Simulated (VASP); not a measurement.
# HfC (Fm-3m) in VASP: further runs

The runs below take HfC through single point, with PBE+D3(BJ).

Program: VASP 6.6.1. These are calculated values, not measurements. Logs are shortened: lines on timing, memory, paths and dates and some standing lists are left out, and cuts for length are marked.

### Step 1. The cell of the first run

The structure is cubic, space group Fm-3m (No. 225). Conventional cell: a = 4.650 Å, b = 4.650 Å, c = 4.650 Å, α = 90.00°, β = 90.00°, γ = 90.00°. Within 3.1 Å of Hf (site symmetry m-3m) lie 6 C at 2.33 Å. Within 3.1 Å of C (site symmetry m-3m) lie 6 Hf at 2.33 Å.

### Step 2. Single point, PBE+D3(BJ)

File INCAR:

```
ALGO = Normal
EDIFF = 1E-6
ENCUT = 600
GGA = PE
GGA_COMPAT = False
ISIF = 2
ISMEAR = -1
IVDW = 12
LASPH = True
LCHARG = False
LREAL = False
LWAVE = False
NBANDS = 14
NELM = 120
PREC = Accurate
SIGMA = 0.1
```

File KPOINTS:

```
k-points
0
Gamma
  11 11 11
```

File POSCAR:

```
HfC
1.0
    0.0000000000      2.3250000000      2.3250000000
    2.3250000000      0.0000000000      2.3250000000
    2.3250000000      2.3250000000      0.0000000000
Hf C
1 1
Direct
    0.5000000000      0.5000000000      0.5000000000
    0.0000000000      0.0000000000      0.0000000000
```

Potentials or basis: VASP PAW PBE potentials, release 64 (Hf_pv, C).

The run is started by

```sh
$ cat potpaw_PBE.64/Hf_pv/POTCAR potpaw_PBE.64/C/POTCAR > POTCAR
$ mpirun -np 1 vasp_std > vasp.out
```

OUTCAR:

```text
EDIFF = 1E-6
   ENCUT = 600
   GGA = PE
   ISIF = 2
   ISMEAR = -1
   IVDW = 12
   LASPH = True
   LREAL = False
   NELM = 120
   PREC = Accurate
 IVDW          = 12

 ion  position               nearest neighbor table
   1  0.500  0.500  0.500-   2 2.33   2 2.33   2 2.33   2 2.33   2 2.33   2 2.33
   2  0.000  0.000  0.000-   1 2.33   1 2.33   1 2.33   1 2.33   1 2.33   1 2.33

  LATTYP: Found a face centered cubic cell.
 ALAT       =     4.6500000000

  Lattice vectors:

 A1 = (   0.0000000000,   2.3250000000,   2.3250000000)
 A2 = (   2.3250000000,   0.0000000000,   2.3250000000)
 A3 = (   2.3250000000,   2.3250000000,   0.0000000000)

Analysis of symmetry for initial positions (statically):
=====================================================================
 Subroutine PRICEL returns:
 Original cell was already a primitive cell.

 Routine SETGRP: Setting up the symmetry group for a
 face centered cubic supercell.

 Subroutine GETGRP returns: Found 48 space group operations
 (whereof 48 operations were pure point group operations)
 out of a pool of 48 trial point group operations.

The static configuration has the point symmetry O_h .

Analysis of symmetry for dynamics (positions and initial velocities):
=====================================================================
 Subroutine PRICEL returns:
 Original cell was already a primitive cell.

 Routine SETGRP: Setting up the symmetry group for a
 face centered cubic supercell.

 Subroutine GETGRP returns: Found 48 space group operations
 (whereof 48 operations were pure point group operations)
 out of a pool of 48 trial point group operations.

The dynamic configuration has the point symmetry O_h .

 Subroutine INISYM returns: Found 48 space group operations
 (whereof 48 operations are pure point group operations),
 and found     1 'primitive' translations

----------------------------------------------------------------------------------------

                                     Primitive cell

  volume of cell :      25.1362

  direct lattice vectors                    reciprocal lattice vectors
     0.000000000  2.325000000  2.325000000    -0.215053763  0.215053763  0.215053763
     2.325000000  0.000000000  2.325000000     0.215053763 -0.215053763  0.215053763
     2.325000000  2.325000000  0.000000000     0.215053763  0.215053763 -0.215053763

  length of vectors
     3.288046533  3.288046533  3.288046533     0.372484045  0.372484045  0.372484045

  position of ions in fractional coordinates (direct lattice)
     0.500000000  0.500000000  0.500000000
     0.000000000  0.000000000  0.000000000

  ion indices of the primitive-cell ions
   primitive index   ion index
                 1           1
                 2           2

----------------------------------------------------------------------------------------

 KPOINTS: k-points

Automatic generation of k-mesh.
 Grid dimensions read from file:
 generate k-points for:   11   11   11

 Generating k-lattice:

  Cartesian coordinates                     Fractional coordinates (reciprocal lattice)
    -0.019550342  0.019550342  0.019550342     0.090909091  0.000000000  0.000000000
     0.019550342 -0.019550342  0.019550342     0.000000000  0.090909091  0.000000000
     0.019550342  0.019550342 -0.019550342     0.000000000  0.000000000  0.090909091

  Length of vectors
     0.033862186  0.033862186  0.033862186

  Shift w.r.t. Gamma in fractional coordinates (k-lattice)
     0.000000000  0.000000000  0.000000000

 Subroutine IBZKPT returns following result:
 ===========================================

 Found     56 irreducible k-points:

 Following reciprocal coordinates:
            Coordinates               Weight
  0.000000  0.000000  0.000000      1.000000
  0.090909  0.000000  0.000000      8.000000
  0.181818  0.000000  0.000000      8.000000
  0.272727  0.000000  0.000000      8.000000
  0.363636  0.000000  0.000000      8.000000
  0.454545  0.000000  0.000000      8.000000
[... 16 lines left out ...]
 -0.272727  0.181818  0.000000     24.000000
 -0.181818  0.181818  0.000000     12.000000
 [... further k-points ...]
   k-points           NKPTS =     56   k-points in BZ     NKDIM =     56   number of bands    NBANDS=     14
   number of dos      NEDOS =    301   number of ions     NIONS =      2
   total plane-waves  NPLWV =  21952
   dimension x,y,z NGX =    28 NGY =   28 NGZ =   28
   dimension x,y,z NGXF=    56 NGYF=   56 NGZF=   56
   ions per type =               1   1
   NGX,Y,Z   is equivalent  to a cutoff of  14.16, 14.16, 14.16 a.u.
   NGXF,Y,Z  is equivalent  to a cutoff of  28.31, 28.31, 28.31 a.u.
 SYSTEM =  unknown system
   PREC   = accura    normal or accurate (medium, high low for compatibility)
   ISTART =      0    job   : 0-new  1-cont  2-samecut
   ICHARG =      2    charge: 1-file 2-atom 10-const
   ISPIN  =      1    spin polarized calculation?
   LNONCOLLINEAR =      F non collinear calculations
   LSORBIT =      F    spin-orbit coupling
   LASPH  =      T    aspherical Exc in radial PAW
   ENCUT  =  600.0 eV  44.10 Ry    6.64 a.u.   6.57  6.57  6.57*2*pi/ulx,y,z
   NELM   =    120;   NELMIN=  2; NELMDL= -5     # of ELM steps
   EDIFF  = 0.1E-05   stopping-criterion for ELM
   LREAL  =      F    real-space projection
   EDIFFG = 0.1E-04   stopping-criterion for IOM
   NSW    =      0    number of steps for IOM
   IBRION =     -1    ionic relax: 0-MD 1-quasi-New 2-CG
   NFREE  =      0    steps in history (QN), initial steepest desc. (CG)
   ISIF   =      2    stress and relaxation
   ISYM   =      2    0-nonsym 1-usesym 2-fastsym
   POTIM  = 0.5000    time-step for ionic-motion
   TEBEG  =    0.0;   TEEND  =   0.0 temperature during run
   PSTRESS=    0.0 pullay stress
   NELECT =      14.0000    total number of electrons
   NUPDOWN=      -1.0000    fix difference up-down
   EMIN   =  10.00;   EMAX   =-10.00  energy-range for DOS
   EFERMI =   0.00;   METHOD = LEGACY
   ISMEAR =    -1;   SIGMA  =   0.10  broadening in eV -4-tet -1-fermi 0-gaus
   EFERMI_NEDOS =   21; number of points for ismear=-14 and -15
   IALGO  =     38    algorithm
   IMIX   =      4    mixing-type and parameters
     AMIX     =   0.40;   BMIX     =  1.00
     AMIX_MAG =   1.60;   BMIX_MAG =  1.00
  volume/ion in A,a.u.               =      12.57        84.81
  Fermi-wavevector in a.u.,A,eV,Ry     =   1.346949  2.545365 24.684672  1.814272
  Thomas-Fermi vector in A             =   2.474740
   LORBIT       =      0    0 simple, 1 ext, 2 COOP (PROOUT), +10 PAW based schemes
   GGA     = PE    functional components
   LHFCALC =     F    Hartree Fock is set to
   AEXX    =    0.0000 exact exchange contribution
   IVDW    =    12    specifies the selected vdW correction
   LEPSILON=     F    determine dielectric tensor
   LRPA    =     F    only Hartree local field effects (RPA)
 non-spin polarized calculation
  energy-cutoff  :      600.00
  volume of cell :       25.14
 maximum number of plane-waves:       869
   NGX = 13   NGY = 13   NGZ = 13

 number of electron      14.0000000 magnetization

 Free energy of the ion-electron system (eV)
  ---------------------------------------------------
  ext. energy  EPLUGINS =         0.00000000
  ---------------------------------------------------
  free energy    TOTEN  =       -21.05087491 eV

  energy without entropy =      -21.04116001  energy(sigma->0) =      -21.04601746

 E-fermi :   5.9580     XC(G=0): -12.2853

 val. band max:        5.8266752408   @ k =   0.4545   0.4545   0.0000
 cond. band min:       6.0662942874   @ k =  -0.4545   0.4545   0.0000
 fundamental gap:      0.2396190467
 Fermi energy:         5.9579677526

 k-point     1 :       0.0000    0.0000    0.0000
  band No.  band energies     occupation
      1     -23.6191      2.00000
      2     -23.6191      2.00000
      3     -23.6191      2.00000
      4      -6.3570      2.00000
      5       6.9520      0.00010
      6       6.9520      0.00010
      7       6.9520      0.00010
      8       7.3444      0.00000
      9       7.3444      0.00000
     10       7.3444      0.00000
     11       9.3436      0.00000
     12       9.3436      0.00000
     13      12.7802      0.00000
     14      16.9541      0.00000

 k-point     2 :       0.0909    0.0000    0.0000
  band No.  band energies     occupation
      1     -23.6762      2.00000
      2     -23.6246      2.00000
      3     -23.6246      2.00000
      4      -6.1501      2.00000
      5       5.7398      1.79710
      6       6.0843      0.44092
      7       6.0843      0.44091
      8       7.7025      0.00000
      9       7.7025      0.00000
     10       8.0505      0.00000
     11      10.2831      0.00000
     12      10.2831      0.00000
     13      13.2419      0.00000
     14      17.5320      0.00000

 k-point     3 :       0.1818    0.0000    0.0000
  band No.  band energies     occupation
      1     -23.8262      2.00000
      2     -23.6393      2.00000
      3     -23.6393      2.00000
      4      -5.5643      2.00000
      5       4.1276      2.00000
      6       4.9382      1.99993
      7       4.9382      1.99993
      8       8.3302      0.00000
      9       8.3302      0.00000
     10       8.5531      0.00000
     11      12.0463      0.00000
     12      12.0463      0.00000
     13      14.2703      0.00000
     14      18.9647      0.00000
[... 324 lines left out ...]
 k-point    23 :      -0.2727    0.1818    0.0000
  band No.  band energies     occupation
      1     -24.1032      2.00000
      2     -23.8210      2.00000
      3     -23.6736      2.00000
      4      -3.7581      2.00000
      5       1.3790      2.00000
      6       3.3618      2.00000
      7       3.6073      2.00000
      8       9.4420      0.00000
      9      10.1081      0.00000
     10      11.5195      0.00000
     11      12.7182      0.00000
     12      15.4263      0.00000
     13      16.9868      0.00000
     14      19.6669      0.00000

 k-point    24 :      -0.1818    0.1818    0.0000
  band No.  band energies     occupation
      1     -23.9944      2.00000
      2     -23.7672      2.00000
      3     -23.6482      2.00000
      4      -4.5053      2.00000
      5       2.3320      2.00000
      6       3.7199      2.00000
      7       4.0799      2.00000
      8       8.6508      0.00000
      9       9.7420      0.00000
     10      10.7320      0.00000
     11      11.6167      0.00000
     12      15.5555      0.00000
     13      15.5802      0.00000
     14      19.7075      0.00000

 [... further k-points ...]

------------------------ aborting loop because EDIFF is reached ----------------------------------------

 Edisp (eV)   -0.71620

 E8    (eV) :    -0.3410

  FORCE on cell =-STRESS in cart. coord.  units (eV):
  Direction    XX          YY          ZZ          XY          YZ          ZX
  --------------------------------------------------------------------------------------
  -------------------------------------------------------------------------------------
  Total      -0.82948    -0.82948    -0.82948     0.00000     0.00000     0.00000
  in kB     -52.87101   -52.87101   -52.87101     0.00000     0.00000     0.00000
  external pressure =      -52.87 kB  Pullay stress =        0.00 kB

 VOLUME and BASIS-vectors are now :
 -----------------------------------------------------------------------------
  energy-cutoff  :      600.00
  volume of cell :       25.14
      direct lattice vectors                 reciprocal lattice vectors
     0.000000000  2.325000000  2.325000000    -0.215053763  0.215053763  0.215053763
     2.325000000  0.000000000  2.325000000     0.215053763 -0.215053763  0.215053763
     2.325000000  2.325000000  0.000000000     0.215053763  0.215053763 -0.215053763

 POSITION                                       TOTAL-FORCE (eV/Angst)
 -----------------------------------------------------------------------------------
      2.32500      2.32500      2.32500        -0.000000     -0.000000     -0.000000
      0.00000      0.00000      0.00000         0.000000      0.000000      0.000000
 -----------------------------------------------------------------------------------
    total drift:                                0.000000      0.000000      0.000000

  FREE ENERGIE OF THE ION-ELECTRON SYSTEM (eV)
  ---------------------------------------------------
  free  energy   TOTEN  =       -21.7670703999 eV

  energy  without entropy=      -21.7573554983  energy(sigma->0) =      -21.76221295
```

Run time: 19 s. Hardware: 1 thread of Intel Xeon (Emerald Rapids), shared host; peak memory 0.18 GiB.

What came out:

```
Free energy                : -21.7671 eV
Pressure                   : -5.3 GPa
Band gap on the k mesh     : zero (bands 7 and 8 overlap by 1.43 eV)
Dispersion energy per atom : -0.358 eV
```

Caveat: three body term missing; the cell stands under tension; spin-orbit coupling is left out, which moves the levels of the heavy elements.

[end of part 1 of 2]

The gap in the log of VASP goes by the Fermi energy; the results here count the filled bands.